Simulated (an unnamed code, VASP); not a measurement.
Nb: VASP beside the unnamed code

```
Nb
1.0
     0.00000    2.06212    2.22075
     2.06212    0.00000    2.22075
     2.06212    2.06212    0.00000
Nb
1
Direct
  0.00000 0.00000 0.00000
```

Change from the starting cell: strain -0.025 along x and y, +0.050 along z, atoms carried along.

Alike in both runs: task single point; functional PBEsol; k mesh 20 × 20 × 20; occupations gaussian, width 0.15 eV; no spin polarisation.

```csv
,VASP,unnamed code
version,VASP 6.6.1,unnamed code
potentials or method,"VASP PAW PBE potentials, release 64 (Nb_sv)","scalar-relativistic, plane waves, PAW"
plane-wave cutoff (eV),500,420
valence electrons in the cell,13,13
```

|  | VASP | unnamed code | unnamed code less VASP |
| --- | --- | --- | --- |
| gap on the k mesh at the Fermi level (eV) | none | none | - |
| pressure (GPa) | -7.8 | -7.4 | +0.31 |
| traceless stress, the component that is largest in VASP (GPa) | 8.78 | 8.83 | +0.047 |

VASP's potentials were made for PBE, not for PBEsol. A gap of «none» marks a metal or a gap that the smearing closes. With one functional, cell and mesh, what is left measures potentials, basis and numerics.

How long it took:

|  | VASP | unnamed code |
| --- | --- | --- |
| wall time | not given | 5.2 s |
| run on | 1 core | 1 thread |
| processor | AMD EPYC 9R45 (Zen 5) | Arm Neoverse V2 |
| launch command | `mpirun -np 1 vasp_std > vasp.out` | `dft run input.yaml --threads 1 --pin off --max-ram 2560MiB --backend cpu --events-out ev --progress --plain --runs-dir out` |

Each time is that of a single run on a shared host, so it is rough. A time includes anything else that the run computed. The unnamed code was a development build.
